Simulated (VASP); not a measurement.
# TiN: single point with LDA

The system is TiN.

```
CELL_PARAMETERS angstrom
0.00000 2.08659 2.08659
2.08659 0.00000 2.08659
2.08659 2.08659 0.00000
ATOMIC_POSITIONS crystal
Ti 0.00000 0.00000 0.00000
N 0.50000 0.50000 0.50000
```

| Property | Result |
| --- | --- |
| Program | VASP 6.6.1 |
| Task | single point |
| Functional | LDA |
| Potentials or basis | VASP PAW LDA potentials, release 64 (Ti_sv, N_h) |
| Cutoff | 1330 eV |
| k mesh | 16 × 16 × 16 |
| Occupations | fermi-dirac, width 0.15 eV |
| Spin | no spin polarisation |
| Dipole correction | no |
| Further INCAR settings | ALGO = Normal; EDIFF = 1e-06; NBANDS = 16 |

```json
{
 "Pressure": "1.0 GPa",
 "Band gap on the k mesh": "zero (an odd number of electrons rules out a gap without spin polarisation)"
}
```

Levels at points of the mesh, in eV from the Fermi level:
```
           k point  band 6  band 7  band 8  band 9  band 10  band 11
(0.00, 0.00, 0.00)   -2.04   -2.04   -2.04   -0.66    -0.66    -0.66
(0.50, 0.00, 0.00)   -8.34   -5.71   -5.71    1.85     1.85     2.58
(0.50, 0.50, 0.00)   -5.85   -3.30   -3.23   -3.23     1.78     2.61
```

Wall time 3.4 min on 1 thread of Intel(R) Xeon(R) Platinum 8375C CPU @ 2.90GHz (Ice Lake), on a shared host, peak memory 0.3 GiB.

Caveat: an odd number of electrons without spin polarisation forces a metal; a magnetic or distorted state may lie lower.
